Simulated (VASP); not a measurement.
# N (P2_12_12_1) in VASP: further runs

The runs below take N through single point, with PBEsol.

Program: VASP 6.6.1. These are calculated values, not measurements. Logs are shortened: lines on timing, memory, paths and dates and some standing lists are left out, and cuts for length are marked.

### Step 1. The cell of the first run

The typed cell holds 4 atoms: a = 5.937 Å, b = 5.762 Å, c = 5.849 Å, α = 90.00°, β = 90.00°, γ = 90.00°.

### Step 2. Single point, PBEsol, collinear spin, ferromagnetic start (strain +0.0150 x Voigt [1, -1, 0, 0, 0, 0])

INCAR

```
SYSTEM = N
  ALGO = Normal
  EDIFF = 1E-6
  ENCUT = 520
  GGA = PS
  ISIF = 2
  ISMEAR = 0
  ISPIN = 2
  LASPH = .True.
  LCHARG = .True.
  LELF = .True.
  LORBIT = 11
  LREAL = .False.
  LVHAR = .True.
  LWAVE = .False.
  MAGMOM = 3.24 3.24 3.24 3.24
  NBANDS = 22
  NELM = 150
  PREC = Accurate
  SIGMA = 0.05
```

KPOINTS

```
k-points
0
Gamma
  4 4 4
  0 0 0
```

POSCAR

```
N
1.0
    5.9370975452      0.0000000000      0.0000000000
    0.0000000000      5.7616168296      0.0000000000
    0.0000000000      0.0000000000      5.8493571874
N
4
Direct
    0.0000638858      0.0000638858      0.0000638858
    0.4999361142      0.9999361142      0.5000638858
    0.5000638858      0.4999361142      0.9999361142
    0.9999361142      0.5000638858      0.4999361142
```

Potentials or basis: VASP PAW PBE potentials, release 64 (N).

The run is started by

```bash
> cat potpaw_PBE.64/N/POTCAR > POTCAR
> mpirun -np 1 vasp_std > vasp.out
```

OUTCAR:

```text
SYSTEM = N
   EDIFF = 1E-6
   ENCUT = 520
   GGA = PS
   ISIF = 2
   ISMEAR = 0
   ISPIN = 2
   LASPH = .True.
   LORBIT = 11
   LREAL = .False.
   NELM = 150
   PREC = Accurate

 ion  position               nearest neighbor table
   1  0.000  0.000  0.000-
   2  0.500  1.000  0.500-
   3  0.500  0.500  1.000-
   4  1.000  0.500  0.500-

  LATTYP: Found a simple orthorhombic cell.
 ALAT       =     5.7616168296
 B/A-ratio  =     1.0152284264
 C/A-ratio  =     1.0304568528

  Lattice vectors:

 A1 = (   0.0000000000,   5.7616168296,   0.0000000000)
 A2 = (   0.0000000000,   0.0000000000,   5.8493571874)
 A3 = (   5.9370975452,   0.0000000000,   0.0000000000)

Analysis of symmetry for initial positions (statically):
=====================================================================
 Subroutine PRICEL returns:
 Original cell was already a primitive cell.

 Routine SETGRP: Setting up the symmetry group for a
 simple orthorhombic supercell.

 Subroutine GETGRP returns: Found  4 space group operations
 (whereof  1 operations were pure point group operations)
 out of a pool of  8 trial point group operations.

The static configuration has the point symmetry C_1 .
 The point group associated with its full space group is D_2 .

Analysis of symmetry for dynamics (positions and initial velocities):
=====================================================================
 Subroutine PRICEL returns:
 Original cell was already a primitive cell.

 Routine SETGRP: Setting up the symmetry group for a
 simple orthorhombic supercell.

 Subroutine GETGRP returns: Found  4 space group operations
 (whereof  1 operations were pure point group operations)
 out of a pool of  8 trial point group operations.

The dynamic configuration has the point symmetry C_1 .
 The point group associated with its full space group is D_2 .

Analysis of structural, dynamic, and magnetic symmetry:
=====================================================================
 Subroutine PRICEL returns:
 Original cell was already a primitive cell.

 Routine SETGRP: Setting up the symmetry group for a
 simple orthorhombic supercell.

 Subroutine GETGRP returns: Found  4 space group operations
 (whereof  1 operations were pure point group operations)
 out of a pool of  8 trial point group operations.

The overall configuration has the point symmetry C_1 .
 The point group associated with its full space group is D_2 .

 Subroutine INISYM returns: Found  4 space group operations
 (whereof  1 operations are pure point group operations),
 and found     1 'primitive' translations

----------------------------------------------------------------------------------------

                                     Primitive cell

  volume of cell :     200.0906

  direct lattice vectors                    reciprocal lattice vectors
     5.937097545  0.000000000  0.000000000     0.168432469  0.000000000  0.000000000
     0.000000000  5.761616830  0.000000000     0.000000000  0.173562392  0.000000000
     0.000000000  0.000000000  5.849357187     0.000000000  0.000000000  0.170958956

  length of vectors
     5.937097545  5.761616830  5.849357187     0.168432469  0.173562392  0.170958956

  position of ions in fractional coordinates (direct lattice)
     0.000063886  0.000063886  0.000063886
     0.499936114  0.999936114  0.500063886
     0.500063886  0.499936114  0.999936114
     0.999936114  0.500063886  0.499936114

  ion indices of the primitive-cell ions
   primitive index   ion index
                 1           1
                 2           2
                 3           3
                 4           4

----------------------------------------------------------------------------------------

 KPOINTS: k-points

Automatic generation of k-mesh.
 Grid dimensions read from file:
 generate k-points for:    4    4    4

 Generating k-lattice:

  Cartesian coordinates                     Fractional coordinates (reciprocal lattice)
     0.042108117  0.000000000  0.000000000     0.250000000  0.000000000  0.000000000
     0.000000000  0.043390598  0.000000000     0.000000000  0.250000000  0.000000000
     0.000000000  0.000000000  0.042739739     0.000000000  0.000000000  0.250000000

  Length of vectors
     0.042108117  0.043390598  0.042739739

  Shift w.r.t. Gamma in fractional coordinates (k-lattice)
     0.000000000  0.000000000  0.000000000

 Subroutine IBZKPT returns following result:
 ===========================================

 Found     27 irreducible k-points:

 Following reciprocal coordinates:
            Coordinates               Weight
  0.000000  0.000000  0.000000      1.000000
  0.250000  0.000000  0.000000      2.000000
  0.500000  0.000000  0.000000      1.000000
  0.000000  0.250000  0.000000      2.000000
  0.250000  0.250000  0.000000      4.000000
  0.500000  0.250000  0.000000      2.000000
[... 16 lines left out ...]
  0.250000  0.250000  0.500000      4.000000
  0.500000  0.250000  0.500000      2.000000
 [... further k-points ...]
   k-points           NKPTS =     27   k-points in BZ     NKDIM =     27   number of bands    NBANDS=     22
   number of dos      NEDOS =    301   number of ions     NIONS =      4
   total plane-waves  NPLWV = 110592
   dimension x,y,z NGX =    48 NGY =   48 NGZ =   48
   dimension x,y,z NGXF=    96 NGYF=   96 NGZF=   96
   ions per type =               4
   NGX,Y,Z   is equivalent  to a cutoff of  13.44, 13.85, 13.64 a.u.
   NGXF,Y,Z  is equivalent  to a cutoff of  26.88, 27.70, 27.28 a.u.
 SYSTEM =  N
   PREC   = accura    normal or accurate (medium, high low for compatibility)
   ISTART =      0    job   : 0-new  1-cont  2-samecut
   ICHARG =      2    charge: 1-file 2-atom 10-const
   ISPIN  =      2    spin polarized calculation?
   LNONCOLLINEAR =      F non collinear calculations
   LSORBIT =      F    spin-orbit coupling
   LASPH  =      T    aspherical Exc in radial PAW
   ENCUT  =  520.0 eV  38.22 Ry    6.18 a.u.  11.04 10.71 10.88*2*pi/ulx,y,z
   NELM   =    150;   NELMIN=  2; NELMDL= -5     # of ELM steps
   EDIFF  = 0.1E-05   stopping-criterion for ELM
   LREAL  =      F    real-space projection
   EDIFFG = 0.1E-04   stopping-criterion for IOM
   NSW    =      0    number of steps for IOM
   IBRION =     -1    ionic relax: 0-MD 1-quasi-New 2-CG
   NFREE  =      0    steps in history (QN), initial steepest desc. (CG)
   ISIF   =      2    stress and relaxation
   ISYM   =      2    0-nonsym 1-usesym 2-fastsym
   POTIM  = 0.5000    time-step for ionic-motion
   TEBEG  =    0.0;   TEEND  =   0.0 temperature during run
   PSTRESS=    0.0 pullay stress
   NELECT =      20.0000    total number of electrons
   NUPDOWN=      -1.0000    fix difference up-down
   EMIN   =  10.00;   EMAX   =-10.00  energy-range for DOS
   EFERMI =   0.00;   METHOD = LEGACY
   ISMEAR =     0;   SIGMA  =   0.05  broadening in eV -4-tet -1-fermi 0-gaus
   EFERMI_NEDOS =   21; number of points for ismear=-14 and -15
   IALGO  =     38    algorithm
   IMIX   =      4    mixing-type and parameters
     AMIX     =   0.40;   BMIX     =  1.00
     AMIX_MAG =   1.60;   BMIX_MAG =  1.00
  volume/ion in A,a.u.               =      50.02       337.57
  Fermi-wavevector in a.u.,A,eV,Ry     =   0.759759  1.435737  7.853745  0.577234
  Thomas-Fermi vector in A             =   1.858625
   LORBIT       =     11    0 simple, 1 ext, 2 COOP (PROOUT), +10 PAW based schemes
   GGA     = PS    functional components
   LHFCALC =     F    Hartree Fock is set to
   AEXX    =    0.0000 exact exchange contribution
   IVDW    =     0    specifies the selected vdW correction
   LEPSILON=     F    determine dielectric tensor
   LRPA    =     F    only Hartree local field effects (RPA)
 spin polarized calculation
 Gauss-broadening in eV      SIGMA  =   0.05
  energy-cutoff  :      520.00
  volume of cell :      200.09
 maximum number of plane-waves:      5408
 NGX is ok and might be reduce to    48

 number of electron      19.9999998 magnetization      11.9999844

 Free energy of the ion-electron system (eV)
  ---------------------------------------------------
  ext. energy  EPLUGINS =         0.00000000
  ---------------------------------------------------
  free energy    TOTEN  =       -12.75975095 eV

  energy without entropy =      -12.75975095  energy(sigma->0) =      -12.75975095

 E-fermi :  -6.1459     XC(G=0):  -4.3489

 val. band max:       -6.3643394018   @ k =   0.0000   0.0000   0.0000
 cond. band min:      -3.0283054040   @ k =   0.5000   0.5000   0.5000
 fundamental gap:      3.3360339978
 Fermi energy:        -6.1459347283

 spin component 1

 k-point     1 :       0.0000    0.0000    0.0000
  band No.  band energies     occupation
      1     -18.1479      1.00000
      2     -18.0367      1.00000
      3     -18.0322      1.00000
      4     -18.0281      1.00000
      5      -6.8594      1.00000
      6      -6.8548      1.00000
[... 14 lines left out ...]
     21       4.9020      0.00000
     22       5.0304      0.00000

 k-point     2 :       0.2500    0.0000    0.0000
  band No.  band energies     occupation
      1     -18.1316      1.00000
      2     -18.0531      1.00000
      3     -18.0315      1.00000
      4     -18.0285      1.00000
      5      -6.8119      1.00000
      6      -6.8058      1.00000
[... 14 lines left out ...]
     21       5.1334      0.00000
     22       5.2655      0.00000
[... 523 lines left out ...]
     21       4.4947      0.00000
     22       4.4947      0.00000

 k-point    24 :       0.5000    0.2500    0.5000
  band No.  band energies     occupation
      1     -18.0604      1.00000
      2     -18.0604      1.00000
      3     -18.0604      1.00000
      4     -18.0604      1.00000
      5      -6.8460      1.00000
      6      -6.8460      1.00000
[... 14 lines left out ...]
     21       5.0030      0.00000
     22       5.0032      0.00000

 [... further k-points ...]

 spin component 2

 k-point     1 :       0.0000    0.0000    0.0000
  band No.  band energies     occupation
      1     -13.6388      1.00000
      2     -13.4371      1.00000
      3     -13.4298      1.00000
      4     -13.4231      1.00000
      5      -2.8997      0.00000
      6      -2.8843      0.00000
[... 14 lines left out ...]
     21       6.4544      0.00000
     22       6.5831      0.00000

 k-point     2 :       0.2500    0.0000    0.0000
  band No.  band energies     occupation
      1     -13.6095      1.00000
      2     -13.4670      1.00000
      3     -13.4284      1.00000
      4     -13.4236      1.00000
      5      -2.8042      0.00000
      6      -2.7975      0.00000
[... 14 lines left out ...]
     21       6.6129      0.00000
     22       6.7463      0.00000
[... 523 lines left out ...]
     21       5.6061      0.00000
     22       5.6061      0.00000

 k-point    24 :       0.5000    0.2500    0.5000
  band No.  band energies     occupation
      1     -13.4801      1.00000
      2     -13.4801      1.00000
      3     -13.4800      1.00000
      4     -13.4800      1.00000
      5      -2.9080      0.00000
      6      -2.9080      0.00000
[... 14 lines left out ...]
     21       6.1423      0.00000
     22       6.1429      0.00000

 [... further k-points ...]

------------------------ aborting loop because EDIFF is reached ----------------------------------------

  FORCE on cell =-STRESS in cart. coord.  units (eV):
  Direction    XX          YY          ZZ          XY          YZ          ZX
  --------------------------------------------------------------------------------------
  -------------------------------------------------------------------------------------
  Total        0.0029695      0.0068919      0.0054509      0.0000000      0.0000000      0.0000000
  in kB        0.0237776      0.0551849      0.0436471      0.0000000      0.0000000      0.0000000
  external PRESSURE =       0.0408699 kB  Pullay stress =       0.0000000 kB

 VOLUME and BASIS-vectors are now :
 -----------------------------------------------------------------------------
  energy-cutoff  :      520.00
  volume of cell :      200.09
      direct lattice vectors                 reciprocal lattice vectors
     5.937097545  0.000000000  0.000000000     0.168432469  0.000000000  0.000000000
     0.000000000  5.761616830  0.000000000     0.000000000  0.173562392  0.000000000
     0.000000000  0.000000000  5.849357187     0.000000000  0.000000000  0.170958956

 POSITION                                       TOTAL-FORCE (eV/Angst)
 -----------------------------------------------------------------------------------
      0.00038      0.00037      0.00037        -0.000010     -0.000005     -0.000008
      2.96817      5.76125      2.92505         0.000010      0.000005     -0.000008
      2.96893      2.88044      5.84898        -0.000010      0.000005      0.000008
      5.93672      2.88118      2.92430         0.000010     -0.000005      0.000008
 -----------------------------------------------------------------------------------
    total drift:                                0.000000      0.000000      0.000000

  FREE ENERGIE OF THE ION-ELECTRON SYSTEM (eV)
  ---------------------------------------------------
  free  energy   TOTEN  =       -12.7597509550 eV

  energy  without entropy=      -12.7597509550  energy(sigma->0) =      -12.75975095

 total charge

# of ion       s       p       d       tot
------------------------------------------
    1        1.360   1.907   0.000   3.268
    2        1.360   1.907   0.000   3.268
    3        1.360   1.907   0.000   3.268
    4        1.360   1.907   0.000   3.268
--------------------------------------------------
tot          5.441   7.630   0.000  13.071

 magnetization (x)

# of ion       s       p       d       tot
------------------------------------------
    1        0.035   1.907   0.000   1.943
    2        0.035   1.907   0.000   1.943
    3        0.035   1.907   0.000   1.943
    4        0.035   1.907   0.000   1.943
--------------------------------------------------
tot          0.141   7.630   0.000   7.771
```

Wall time 2 min (1 thread of AMD EPYC 9R45 (Zen 5), shared host); peak memory 0.44 GiB.

What came out:

```
Free energy                                           : -12.7598 eV
Pressure                                              : 0.0 GPa
Band gap on the k mesh                                : 3.34 eV
Net moment                                            : 12.00 μB per cell
Site moments                                          : N +1.94 μB
Valence electrons inside the program's atomic spheres : N 3.27
```

Levels at points of the mesh, in eV from the valence-band top:
Spin up:
| k point | band 14 | band 15 | band 16 | band 17 | band 18 | band 19 |
| --- | --- | --- | --- | --- | --- | --- |
| (0.00, 0.00, 0.00) | -0.01 | 0.00 | 0.00 | 7.00 | 10.61 | 10.66 |
| (0.50, 0.00, 0.00) | -0.08 | -0.08 | -0.08 | 8.24 | 8.24 | 11.22 |
| (0.00, 0.50, 0.00) | -0.10 | -0.09 | -0.09 | 8.30 | 8.30 | 11.23 |
| (0.50, 0.50, 0.00) | -0.06 | -0.06 | -0.06 | 9.34 | 9.34 | 9.34 |
| (0.00, 0.00, 0.50) | -0.09 | -0.08 | -0.08 | 8.27 | 8.27 | 11.22 |
| (0.50, 0.00, 0.50) | -0.07 | -0.07 | -0.07 | 9.31 | 9.31 | 9.31 |
| (0.00, 0.50, 0.50) | -0.05 | -0.05 | -0.05 | 9.37 | 9.37 | 9.37 |
| (0.50, 0.50, 0.50) | -0.05 | -0.05 | -0.05 | 10.22 | 10.22 | 10.22 |
Spin down:
```
           k point  band 2  band 3  band 4  band 5  band 6  band 7
(0.00, 0.00, 0.00)   -7.07   -7.07   -7.06    3.46    3.48    3.50
(0.50, 0.00, 0.00)   -7.17   -7.06   -7.06    3.79    3.79    3.80
(0.00, 0.50, 0.00)   -7.17   -7.07   -7.07    3.80    3.80    3.81
(0.50, 0.50, 0.00)   -7.12   -7.12   -7.12    3.63    3.63    3.63
(0.00, 0.00, 0.50)   -7.17   -7.06   -7.06    3.79    3.79    3.82
(0.50, 0.00, 0.50)   -7.12   -7.12   -7.12    3.64    3.64    3.64
(0.00, 0.50, 0.50)   -7.12   -7.12   -7.12    3.62    3.62    3.62
(0.50, 0.50, 0.50)   -7.11   -7.11   -7.11    3.34    3.34    3.34
```

Caveat: the cell differs from its parent crystal (strain +0.0150 x Voigt [1, -1, 0, 0, 0, 0]); the nearest neighbours stand farther apart than a usual bond; the PAW data sets were made with another functional, which shifts forces and pressure a little; this functional lacks dispersion, which binds layers or chains, so the pressure and a relaxed spacing across them are unreliable. A k mesh can miss the band edges.

### Step 3. Single point, PBEsol, collinear spin, ferromagnetic start (strain -0.0150 x Voigt [1, -1, 0, 0, 0, 0])

INCAR

```
SYSTEM = N
PREC = Accurate ; ENCUT = 520
EDIFF = 1E-6 ; ISMEAR = 0
SIGMA = 0.05 ; LREAL = .False.
LASPH = .True. ; NELM = 150
ALGO = Normal ; ISIF = 2
LWAVE = .False. ; LCHARG = .True.
ISPIN = 2 ; MAGMOM = 3.24 3.24 3.24 3.24
LORBIT = 11 ; GGA = PS
LELF = .True. ; LVHAR = .True.
NBANDS = 22
```

KPOINTS

```
Automatic mesh
0
Gamma
  4 4 4
  0 0 0
```

POSCAR: that of step 2 with these lines changed.

```diff
@@ -2,4 +2,4 @@
 1.0
-    5.9370975452      0.0000000000      0.0000000000
-    0.0000000000      5.7616168296      0.0000000000
+    5.7616168296      0.0000000000      0.0000000000
+    0.0000000000      5.9370975452      0.0000000000
     0.0000000000      0.0000000000      5.8493571874
```

Potentials or basis: VASP PAW PBE potentials, release 64 (N).

The run is started by

```bash
> cat potpaw_PBE.64/N/POTCAR > POTCAR
> mpirun -np 1 vasp_std > vasp.out
```

Run time: 1.9 min. Hardware: 1 thread of AMD EPYC 9R45 (Zen 5), shared host; peak memory 0.44 GiB.

Results (log left out):

| Item | Value |
| --- | --- |
| Free energy | -12.7598 eV |
| Pressure | 0.0 GPa |
| Band gap on the k mesh | 3.34 eV |
| Net moment | 12.00 μB per cell |
| Site moments | N +1.94 μB |
| Valence electrons inside the program's atomic spheres | N 3.27 |

Levels at points of the mesh, in eV from the valence-band top:
Spin up:
| k point | band 14 | band 15 | band 16 | band 17 | band 18 | band 19 |
| --- | --- | --- | --- | --- | --- | --- |
| (0.00, 0.00, 0.00) | -0.01 | 0.00 | 0.00 | 7.00 | 10.61 | 10.66 |
| (0.50, 0.00, 0.00) | -0.10 | -0.09 | -0.09 | 8.30 | 8.30 | 11.23 |
| (0.00, 0.50, 0.00) | -0.08 | -0.08 | -0.08 | 8.24 | 8.24 | 11.22 |
| (0.50, 0.50, 0.00) | -0.06 | -0.06 | -0.06 | 9.34 | 9.34 | 9.34 |
| (0.00, 0.00, 0.50) | -0.09 | -0.08 | -0.08 | 8.27 | 8.27 | 11.22 |
| (0.50, 0.00, 0.50) | -0.05 | -0.05 | -0.05 | 9.37 | 9.37 | 9.37 |
| (0.00, 0.50, 0.50) | -0.07 | -0.07 | -0.07 | 9.31 | 9.31 | 9.31 |
| (0.50, 0.50, 0.50) | -0.05 | -0.05 | -0.05 | 10.22 | 10.22 | 10.22 |
Spin down:
| k point | band 2 | band 3 | band 4 | band 5 | band 6 | band 7 |
| --- | --- | --- | --- | --- | --- | --- |
| (0.00, 0.00, 0.00) | -7.07 | -7.07 | -7.06 | 3.46 | 3.48 | 3.50 |
| (0.50, 0.00, 0.00) | -7.17 | -7.07 | -7.07 | 3.80 | 3.80 | 3.81 |
| (0.00, 0.50, 0.00) | -7.17 | -7.06 | -7.06 | 3.79 | 3.79 | 3.80 |
| (0.50, 0.50, 0.00) | -7.12 | -7.12 | -7.12 | 3.63 | 3.63 | 3.63 |
| (0.00, 0.00, 0.50) | -7.17 | -7.06 | -7.06 | 3.79 | 3.79 | 3.82 |
| (0.50, 0.00, 0.50) | -7.12 | -7.12 | -7.12 | 3.62 | 3.62 | 3.62 |
| (0.00, 0.50, 0.50) | -7.12 | -7.12 | -7.12 | 3.64 | 3.64 | 3.64 |
| (0.50, 0.50, 0.50) | -7.11 | -7.11 | -7.11 | 3.34 | 3.34 | 3.34 |

Caveat: the cell differs from its parent crystal (strain -0.0150 x Voigt [1, -1, 0, 0, 0, 0]); the nearest neighbours stand farther apart than a usual bond; the PAW data sets were made with another functional, which shifts forces and pressure a little; this functional lacks dispersion, which binds layers or chains, so the pressure and a relaxed spacing across them are unreliable. A k mesh can miss the band edges.
